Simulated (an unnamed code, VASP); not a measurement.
## One calculation of GaAs, two programs

```
CELL_PARAMETERS angstrom
-0.02162 2.83619 2.85781
2.83619 -0.02162 2.85781
2.81457 2.81457 0.00000
ATOMIC_POSITIONS crystal
Ga 0.99899 0.99899 0.00101
As 0.25101 0.25101 0.24899
```

Change from the starting cell: strained cell.

Alike in both runs: functional PBEsol; k mesh 10 × 10 × 10; occupations gaussian, width 0.02 eV; no spin polarisation.

The unnamed code relaxed the structure, and its values are those at the end. VASP's run is a single point on that final structure, the one shown.

```csv
,VASP,unnamed code
version,VASP 6.6.1,unnamed code
potentials or method,"VASP PAW PBE potentials, release 64 (Ga_d, As)","scalar-relativistic, plane waves, PAW"
plane-wave cutoff (eV),500,420
valence electrons in the cell,18,28
```

VASP gave:

* gap on the k mesh at the Fermi level (eV): 0.25
* least direct gap on the mesh (eV): 0.25
* pressure (GPa): -0.8

Which values does the unnamed code return?

gap on the k mesh at the Fermi level (eV): 0.24; least direct gap on the mesh (eV): 0.24; pressure (GPa): -1.0.

VASP's potentials were made for PBE, not for PBEsol. VASP's potentials hold 18 valence electrons a cell and the unnamed code's 28, so a difference there can come from the potentials and not from the codes. The unnamed code's warnings: stress scf threshold loose.

Cost of the runs:

|  | unnamed code | VASP |
| --- | --- | --- |
| wall time | 6.9 s | not given |
| run on | 4 threads | 1 core |
| processor | Arm Neoverse V2 | Intel Xeon 8259CL |
| launch command | `dft run input.yaml --threads 4 --pin off --max-ram 10240MiB --backend cpu --events-out ev --progress --plain --runs-dir out` | `mpirun -np 1 vasp_std > vasp.out` |

Each time is that of a single run on a shared host, so it is rough. The unnamed code's time covers its whole relaxation, of 2 steps. The unnamed code was a development build. These times show the scale of the cost.
